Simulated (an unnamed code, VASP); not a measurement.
One calculation of Sc2Al, two programs

INCAR

```
SYSTEM = Sc2Al
PREC     = Accurate       ! precision mode
ENCUT    = 520            ! plane-wave cutoff, eV
EDIFF    = 1E-6           ! SCF threshold, eV
ISMEAR   = 0              ! smearing method
SIGMA    = 0.15           ! smearing width, eV
LREAL    = .FALSE.        ! projectors in reciprocal space
LASPH    = .TRUE.         ! aspherical terms in the spheres
NELM     = 100            ! most SCF steps
ALGO     = Fast           ! electronic algorithm
ISIF     = 2              ! what is computed and relaxed
LWAVE    = .FALSE.        ! write WAVECAR
LCHARG   = .FALSE.        ! write CHGCAR
GGA      = PS             ! functional
NBANDS   = 34             ! bands
```

The input KPOINTS:

```
Automatic mesh
0
G
  12 12 8
  0 0 0
```

POSCAR

```
Sc2Al
1.0
    4.7296264979      0.0000000000      0.0000000000
   -2.3648132490      4.0959766976      0.0000000000
    0.0000000000      0.0000000000      6.2375876032
Sc Al
4 2
Direct
    0.0000000000      0.0000000000      0.0000000000
    0.0000000000      0.0000000000      0.5000000000
    0.3333333333      0.6666666667      0.7500000000
    0.6666666667      0.3333333333      0.2500000000
    0.3333333333      0.6666666667      0.2500000000
    0.6666666667      0.3333333333      0.7500000000
```

Input for the unnamed code:

```yaml
crystal:
  lattice:
    - [4.7296264979, 0.0, 0.0]
    - [-2.364813249, 4.0959766976, 0.0]
    - [0.0, 0.0, 6.2375876032]
  atoms:
    - { symbol: Sc, position: [0.0, 0.0, 0.0] }
    - { symbol: Sc, position: [0.0, 0.0, 0.5] }
    - { symbol: Sc, position: [0.3333333333, 0.6666666667, 0.75] }
    - { symbol: Sc, position: [0.6666666667, 0.3333333333, 0.25] }
    - { symbol: Al, position: [0.3333333333, 0.6666666667, 0.25] }
    - { symbol: Al, position: [0.6666666667, 0.3333333333, 0.75] }
basis:
  ecutwfc: 420
kpoints:
  mp_grid: { grid: [12, 12, 8] }
hamiltonian:
  xc: pbesol
scf:
  occupations: { method: gaussian, width: 0.15 }
output:
  forces: true
  stress: true
  eigenvalues: true
```

Change from the starting cell: strain -0.025 along x and y, +0.025 along z, atoms carried along.

Alike in both runs: task single point; functional PBEsol; k mesh 12 × 12 × 8; occupations gaussian, width 0.15 eV; no spin polarisation.

```csv
,VASP,unnamed code
version,VASP 6.6.1,unnamed code
potentials or method,"VASP PAW PBE potentials, release 64 (Sc_sv, Al)","scalar-relativistic, plane waves, PAW"
plane-wave cutoff (eV),520,420
valence electrons in the cell,50,50
```

```tsv
	VASP	unnamed code	unnamed code less VASP
gap on the k mesh at the Fermi level (eV)	none	none	-
pressure (GPa)	2.6	2.5	-0.11
traceless stress, the component that is largest in VASP (GPa)	-4.42	-4.39	+0.030
```

VASP's potentials were made for PBE, not for PBEsol. A gap of «none» marks a metal or a gap that the smearing closes.

Cost of the runs:

- unnamed code: 8.9 s of wall time on 2 threads of an Intel Xeon Platinum 8259CL (Skylake/Cascade Lake), started by `dft run input.yaml --threads 2 --pin off --max-ram 5120MiB --backend cpu --events-out ev --progress --plain --runs-dir out`.

Each time is that of a single run on a shared host, so it is rough. A time includes anything else that the run computed. The unnamed code was a development build.
